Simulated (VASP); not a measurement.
**Rh: single point with PBEsol**

Rh:

```xyz
1
Lattice="0.0000 1.8819 1.8819 1.8819 0.0000 1.8819 1.8819 1.8819 0.0000" Properties=species:S:1:pos:R:3 pbc="T T T"
Rh    0.0000    0.0000    0.0000
```

| Quantity | Value |
| --- | --- |
| Program | VASP 6.6.1 |
| Task | single point |
| Functional | PBEsol |
| Potentials or basis | VASP PAW PBE potentials, release 64 (Rh_pv) |
| Cutoff | 500 eV |
| k mesh | 8 × 8 × 8 |
| Occupations | gaussian, width 0.1 eV |
| Spin | no spin polarisation |
| Dipole correction | no |
| Further INCAR settings | ALGO = Normal; EDIFF = 1e-06; NBANDS = 14 |

```
Pressure               : 4.8 GPa
Band gap on the k mesh : zero (an odd number of electrons rules out a gap without spin polarisation)
```

Levels at points of the mesh, in eV from the Fermi level:
| k point | band 3 | band 4 | band 5 | band 6 | band 7 | band 8 | band 9 | band 10 | band 11 | band 12 |
| --- | --- | --- | --- | --- | --- | --- | --- | --- | --- | --- |
| (0.00, 0.00, 0.00) | -46.39 | -8.33 | -3.27 | -3.27 | -3.27 | -1.04 | -1.04 | 15.85 | 20.31 | 21.50 |
| (0.50, 0.00, 0.00) | -46.50 | -6.46 | -3.34 | -3.34 | 0.58 | 0.60 | 0.60 | 8.89 | 15.38 | 20.32 |
| (0.50, 0.50, 0.00) | -46.69 | -6.67 | -6.29 | 0.59 | 1.03 | 1.03 | 3.18 | 12.61 | 13.38 | 13.38 |

Run time: 9 s on 1 thread of Intel(R) Xeon(R) Processor (Emerald Rapids), with other jobs on the host, peak memory 0.12 GiB.

Caveat: the k points lie up to 0.36 Å⁻¹ apart, too coarse for converged energies and pressures of a metal; the PAW data sets were made with another functional, which shifts forces and pressure a little.
